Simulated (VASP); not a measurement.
# RbAg3 (I4/mmm) in VASP: single point with PBE

Aim: the single point of RbAg3 with PBE.

Program: VASP 6.6.1. These are calculated values, not measurements. Logs are shortened: lines on timing, memory, paths and dates and some standing lists are left out, and cuts for length are marked.

## (1) The cell of the first run

Symmetry: I4/mmm, No. 139, tetragonal system. The conventional cell has a = 4.475 Å, b = 4.475 Å, c = 9.997 Å, α = 90.00°, β = 90.00°, γ = 90.00°. Rb (site symmetry 4/mmm) has 12 Ag at 3.16 to 3.35 Å within 4.2 Å. Ag (site symmetry 4/mmm) has 4 Rb at 3.16 Å and 8 Ag at 3.35 Å within 4.2 Å. Ag (site symmetry -4m2) has 8 Ag at 3.16 to 3.35 Å and 4 Rb at 3.35 Å within 4.2 Å.

## (2) Single point, PBE

Contents of INCAR:

```
PREC = Accurate ; ENCUT = 500
EDIFF = 1E-6 ; ISMEAR = 0
SIGMA = 0.1 ; LREAL = False
LASPH = True ; NELM = 120
ALGO = Normal ; ISIF = 2
LWAVE = False ; LCHARG = False
GGA = PE ; NBANDS = 29
GGA_COMPAT = False
```

Contents of KPOINTS:

```
Automatic mesh
0
Gamma
  6 6 6
```

Contents of POSCAR:

```
RbAg3
1.0
   -2.2376556161      2.2376556161      4.9983995581
    2.2376556161     -2.2376556161      4.9983995581
    2.2376556161      2.2376556161     -4.9983995581
Rb Ag
1 3
Direct
    0.0000000000      0.0000000000      0.0000000000
    0.5000000000      0.5000000000      0.0000000000
    0.2500000000      0.7500000000      0.5000000000
    0.7500000000      0.2500000000      0.5000000000
```

Potentials or basis: VASP PAW PBE potentials, release 64 (Rb_sv, Ag).

On the command line:

```bash
$ cat potpaw_PBE.64/Rb_sv/POTCAR potpaw_PBE.64/Ag/POTCAR > POTCAR
$ mpirun -np 1 vasp_std > vasp.out
```

OUTCAR:

```text
PREC = Accurate
   ENCUT = 500
   EDIFF = 1E-6
   ISMEAR = 0
   LREAL = False
   LASPH = True
   NELM = 120
   ISIF = 2
   GGA = PE

 ion  position               nearest neighbor table
   1  0.000  0.000  0.000-   2 3.16   2 3.16   2 3.16   2 3.16   4 3.35   3 3.35   4 3.35   3 3.35
                             4 3.35   4 3.35   3 3.35   3 3.35
   2  0.500  0.500  0.000-   1 3.16   1 3.16   1 3.16   1 3.16   4 3.35   3 3.35   4 3.35   3 3.35
                             3 3.35   3 3.35   4 3.35   4 3.35
   3  0.250  0.750  0.500-   4 3.16   4 3.16   4 3.16   4 3.16   2 3.35   1 3.35   2 3.35   1 3.35
                             1 3.35   1 3.35   2 3.35   2 3.35
   4  0.750  0.250  0.500-   3 3.16   3 3.16   3 3.16   3 3.16   2 3.35   1 3.35   2 3.35   1 3.35
                             2 3.35   2 3.35   1 3.35   1 3.35

  LATTYP: Found a body centered tetragonal cell.
 ALAT       =     4.4753112322
 C/A-ratio  =     2.2337662338

  Lattice vectors:

 A1 = (  -2.2376556161,   2.2376556161,   4.9983995581)
 A2 = (   2.2376556161,  -2.2376556161,   4.9983995581)
 A3 = (   2.2376556161,   2.2376556161,  -4.9983995581)

Analysis of symmetry for initial positions (statically):
=====================================================================
 Subroutine PRICEL returns:
 Original cell was already a primitive cell.

 Routine SETGRP: Setting up the symmetry group for a
 body centered tetragonal supercell.

 Subroutine GETGRP returns: Found 16 space group operations
 (whereof 16 operations were pure point group operations)
 out of a pool of 16 trial point group operations.

The static configuration has the point symmetry D_4h.

Analysis of symmetry for dynamics (positions and initial velocities):
=====================================================================
 Subroutine PRICEL returns:
 Original cell was already a primitive cell.

 Routine SETGRP: Setting up the symmetry group for a
 body centered tetragonal supercell.

 Subroutine GETGRP returns: Found 16 space group operations
 (whereof 16 operations were pure point group operations)
 out of a pool of 16 trial point group operations.

The dynamic configuration has the point symmetry D_4h.

 Subroutine INISYM returns: Found 16 space group operations
 (whereof 16 operations are pure point group operations),
 and found     1 'primitive' translations

----------------------------------------------------------------------------------------

                                     Primitive cell

  volume of cell :     100.1100

  direct lattice vectors                    reciprocal lattice vectors
    -2.237655616  2.237655616  4.998399558     0.000000000  0.223448147  0.100032019
     2.237655616 -2.237655616  4.998399558     0.223448147  0.000000000  0.100032019
     2.237655616  2.237655616 -4.998399558     0.223448147  0.223448147  0.000000000

  length of vectors
     5.915927945  5.915927945  5.915927945     0.244817236  0.244817236  0.316003399

  position of ions in fractional coordinates (direct lattice)
     0.000000000  0.000000000  0.000000000
     0.500000000  0.500000000  0.000000000
     0.250000000  0.750000000  0.500000000
     0.750000000  0.250000000  0.500000000

  ion indices of the primitive-cell ions
   primitive index   ion index
                 1           1
                 2           2
                 3           3
                 4           4

----------------------------------------------------------------------------------------

 KPOINTS: Automatic mesh

Automatic generation of k-mesh.
 Grid dimensions read from file:
 generate k-points for:    6    6    6

 Generating k-lattice:

  Cartesian coordinates                     Fractional coordinates (reciprocal lattice)
     0.000000000  0.037241358  0.016672003     0.166666667 -0.000000000  0.000000000
     0.037241358  0.000000000  0.016672003    -0.000000000  0.166666667  0.000000000
     0.037241358  0.037241358  0.000000000     0.000000000  0.000000000  0.166666667

  Length of vectors
     0.040802873  0.040802873  0.052667233

  Shift w.r.t. Gamma in fractional coordinates (k-lattice)
     0.000000000  0.000000000  0.000000000

 Subroutine IBZKPT returns following result:
 ===========================================

 Found     30 irreducible k-points:

 Following reciprocal coordinates:
            Coordinates               Weight
  0.000000  0.000000  0.000000      1.000000
  0.166667 -0.000000  0.000000      8.000000
  0.333333 -0.000000  0.000000      8.000000
  0.500000 -0.000000  0.000000      4.000000
  0.166667  0.166667  0.000000      8.000000
  0.333333  0.166667  0.000000     16.000000
[... 16 lines left out ...]
 -0.333333 -0.333333  0.166667      8.000000
 -0.166667 -0.333333  0.166667      8.000000
 [... further k-points ...]
   k-points           NKPTS =     30   k-points in BZ     NKDIM =     30   number of bands    NBANDS=     29
   number of dos      NEDOS =    301   number of ions     NIONS =      4
   total plane-waves  NPLWV = 110592
   dimension x,y,z NGX =    48 NGY =   48 NGZ =   48
   dimension x,y,z NGXF=    96 NGYF=   96 NGZF=   96
   ions per type =               1   3
   NGX,Y,Z   is equivalent  to a cutoff of  13.49, 13.49, 13.49 a.u.
   NGXF,Y,Z  is equivalent  to a cutoff of  26.98, 26.98, 26.98 a.u.
 SYSTEM =  unknown system
   PREC   = accura    normal or accurate (medium, high low for compatibility)
   ISTART =      0    job   : 0-new  1-cont  2-samecut
   ICHARG =      2    charge: 1-file 2-atom 10-const
   ISPIN  =      1    spin polarized calculation?
   LNONCOLLINEAR =      F non collinear calculations
   LSORBIT =      F    spin-orbit coupling
   LASPH  =      T    aspherical Exc in radial PAW
   ENCUT  =  500.0 eV  36.75 Ry    6.06 a.u.  10.79 10.79 10.79*2*pi/ulx,y,z
   NELM   =    120;   NELMIN=  2; NELMDL= -5     # of ELM steps
   EDIFF  = 0.1E-05   stopping-criterion for ELM
   LREAL  =      F    real-space projection
   EDIFFG = 0.1E-04   stopping-criterion for IOM
   NSW    =      0    number of steps for IOM
   IBRION =     -1    ionic relax: 0-MD 1-quasi-New 2-CG
   NFREE  =      0    steps in history (QN), initial steepest desc. (CG)
   ISIF   =      2    stress and relaxation
   ISYM   =      2    0-nonsym 1-usesym 2-fastsym
   POTIM  = 0.5000    time-step for ionic-motion
   TEBEG  =    0.0;   TEEND  =   0.0 temperature during run
   PSTRESS=    0.0 pullay stress
   NELECT =      42.0000    total number of electrons
   NUPDOWN=      -1.0000    fix difference up-down
   EMIN   =  10.00;   EMAX   =-10.00  energy-range for DOS
   EFERMI =   0.00;   METHOD = LEGACY
   ISMEAR =     0;   SIGMA  =   0.10  broadening in eV -4-tet -1-fermi 0-gaus
   EFERMI_NEDOS =   21; number of points for ismear=-14 and -15
   IALGO  =     38    algorithm
   IMIX   =      4    mixing-type and parameters
     AMIX     =   0.40;   BMIX     =  1.00
     AMIX_MAG =   1.60;   BMIX_MAG =  1.00
  volume/ion in A,a.u.               =      25.03       168.89
  Fermi-wavevector in a.u.,A,eV,Ry     =   1.225553  2.315959 20.435682  1.501980
  Thomas-Fermi vector in A             =   2.360587
   LORBIT       =      0    0 simple, 1 ext, 2 COOP (PROOUT), +10 PAW based schemes
   GGA     = PE    functional components
   LHFCALC =     F    Hartree Fock is set to
   AEXX    =    0.0000 exact exchange contribution
   IVDW    =     0    specifies the selected vdW correction
   LEPSILON=     F    determine dielectric tensor
   LRPA    =     F    only Hartree local field effects (RPA)
 non-spin polarized calculation
 Gauss-broadening in eV      SIGMA  =   0.10
  energy-cutoff  :      500.00
  volume of cell :      100.11
 maximum number of plane-waves:      2570
 NGX is ok and might be reduce to    48

 number of electron      42.0000002 magnetization

 Free energy of the ion-electron system (eV)
  ---------------------------------------------------
  ext. energy  EPLUGINS =         0.00000000
  ---------------------------------------------------
  free energy    TOTEN  =        -7.59622075 eV

  energy without entropy =       -7.59114376  energy(sigma->0) =       -7.59368226

 E-fermi :   4.3807     XC(G=0):  -9.9731

 val. band max:        4.3605963594   @ k =  -0.1667  -0.1667   0.1667
 cond. band min:       4.4382559861   @ k =  -0.1667   0.3333   0.1667
 fundamental gap:      0.0776596267
 Fermi energy:         4.3807289192

 k-point     1 :       0.0000    0.0000    0.0000
  band No.  band energies     occupation
      1     -22.6481      2.00000
      2      -6.8937      2.00000
      3      -6.8759      2.00000
      4      -6.8759      2.00000
      5      -0.8610      2.00000
      6      -0.5441      2.00000
[... 21 lines left out ...]
     28      10.4712      0.00000
     29      12.2443      0.00000

 k-point     2 :       0.1667   -0.0000    0.0000
  band No.  band energies     occupation
      1     -22.6452      2.00000
      2      -6.9592      2.00000
      3      -6.8971      2.00000
      4      -6.8835      2.00000
      5      -0.6194      2.00000
      6      -0.4466      2.00000
[... 21 lines left out ...]
     28      10.6177      0.00000
     29      12.2224      0.00000

 k-point     3 :       0.3333   -0.0000    0.0000
  band No.  band energies     occupation
      1     -22.6395      2.00000
      2      -7.1140      2.00000
      3      -6.9037      2.00000
      4      -6.8986      2.00000
      5      -0.3364      2.00000
      6      -0.2260      2.00000
[... 21 lines left out ...]
     28      10.9235      0.00000
     29      12.3320      0.00000

 k-point     4 :       0.5000   -0.0000    0.0000
  band No.  band energies     occupation
      1     -22.6366      2.00000
      2      -7.1865      2.00000
      3      -6.9066      2.00000
      4      -6.9061      2.00000
      5      -0.2647      2.00000
      6      -0.2186      2.00000
[... 21 lines left out ...]
     28      11.1409      0.00000
     29      11.4277      0.00000

 k-point     5 :       0.1667    0.1667    0.0000
  band No.  band energies     occupation
      1     -22.6425      2.00000
      2      -6.9857      2.00000
      3      -6.9270      2.00000
      4      -6.9048      2.00000
      5      -0.5057      2.00000
      6      -0.3431      2.00000
[... 21 lines left out ...]
     28      11.6800      0.00000
     29      12.2421      0.00000
[... 510 lines left out ...]
     28      11.1317      0.00000
     29      11.3250      0.00000

 k-point    22 :      -0.1667    0.5000    0.1667
  band No.  band energies     occupation
      1     -22.6391      2.00000
      2      -7.1101      2.00000
      3      -6.9256      2.00000
      4      -6.8961      2.00000
      5      -0.3435      2.00000
      6      -0.3212      2.00000
[... 21 lines left out ...]
     28      11.3430      0.00000
     29      11.3928      0.00000

 k-point    23 :      -0.3333   -0.3333    0.1667
  band No.  band energies     occupation
      1     -22.6419      2.00000
      2      -6.9769      2.00000
      3      -6.9361      2.00000
      4      -6.9286      2.00000
      5      -0.4303      2.00000
      6      -0.4231      2.00000
[... 21 lines left out ...]
     28      11.2856      0.00000
     29      12.0905      0.00000

 k-point    24 :      -0.1667   -0.3333    0.1667
  band No.  band energies     occupation
      1     -22.6446      2.00000
      2      -6.9591      2.00000
      3      -6.9267      2.00000
      4      -6.8797      2.00000
      5      -0.4760      2.00000
      6      -0.4190      2.00000
[... 21 lines left out ...]
     28      11.3111      0.00000
     29      12.1638      0.00000

 [... further k-points ...]

------------------------ aborting loop because EDIFF is reached ----------------------------------------

  FORCE on cell =-STRESS in cart. coord.  units (eV):
  Direction    XX          YY          ZZ          XY          YZ          ZX
  --------------------------------------------------------------------------------------
  -------------------------------------------------------------------------------------
  Total        0.2356533      0.2356533     -0.5971279      0.0000000      0.0000000      0.0000000
  in kB        3.7714349      3.7714349     -9.5565364      0.0000000      0.0000000      0.0000000
  external PRESSURE =      -0.6712222 kB  Pullay stress =       0.0000000 kB

 VOLUME and BASIS-vectors are now :
 -----------------------------------------------------------------------------
  energy-cutoff  :      500.00
  volume of cell :      100.11
      direct lattice vectors                 reciprocal lattice vectors
    -2.237655616  2.237655616  4.998399558     0.000000000  0.223448147  0.100032019
     2.237655616 -2.237655616  4.998399558     0.223448147  0.000000000  0.100032019
     2.237655616  2.237655616 -4.998399558     0.223448147  0.223448147  0.000000000

 POSITION                                       TOTAL-FORCE (eV/Angst)
 -----------------------------------------------------------------------------------
      0.00000      0.00000      0.00000         0.000000      0.000000     -0.000000
      0.00000      0.00000      4.99840         0.000000      0.000000     -0.000000
      2.23766     -0.00000      2.49920         0.000000     -0.000000     -0.000000
     -0.00000      2.23766      2.49920        -0.000000      0.000000      0.000000
 -----------------------------------------------------------------------------------
    total drift:                                0.000000     -0.000000      0.000000

  FREE ENERGIE OF THE ION-ELECTRON SYSTEM (eV)
  ---------------------------------------------------
  free  energy   TOTEN  =        -7.5962207546 eV

  energy  without entropy=       -7.5911437601  energy(sigma->0) =       -7.59368226
```

Wall time 2 min (1 thread of Intel Xeon (Emerald Rapids), shared host); peak memory 0.35 GiB.

What came out:

```
Free energy            : -7.5962 eV
Pressure               : -0.1 GPa
Band gap on the k mesh : zero (bands 21 and 22 overlap by 2.27 eV)
```

Levels at points of the mesh, in eV from the Fermi level:
| k point | band 18 | band 19 | band 20 | band 21 | band 22 | band 23 | band 24 | band 25 |
| --- | --- | --- | --- | --- | --- | --- | --- | --- |
| (0.00, 0.00, 0.00) | -3.67 | -3.46 | -3.09 | 1.51 | 1.76 | 3.07 | 3.07 | 3.32 |
| (0.50, 0.00, 0.00) | -3.73 | -3.61 | -2.47 | -1.95 | 0.79 | 1.63 | 3.27 | 4.64 |
| (0.50, 0.50, 0.00) | -3.64 | -3.45 | -1.57 | 0.13 | 0.54 | 0.67 | 2.06 | 2.54 |
| (0.50, 0.50, 0.50) | -3.46 | -3.09 | -3.07 | -2.76 | 2.82 | 3.00 | 3.00 | 5.08 |

The gap in the log of VASP goes by the Fermi energy; the results here count the filled bands.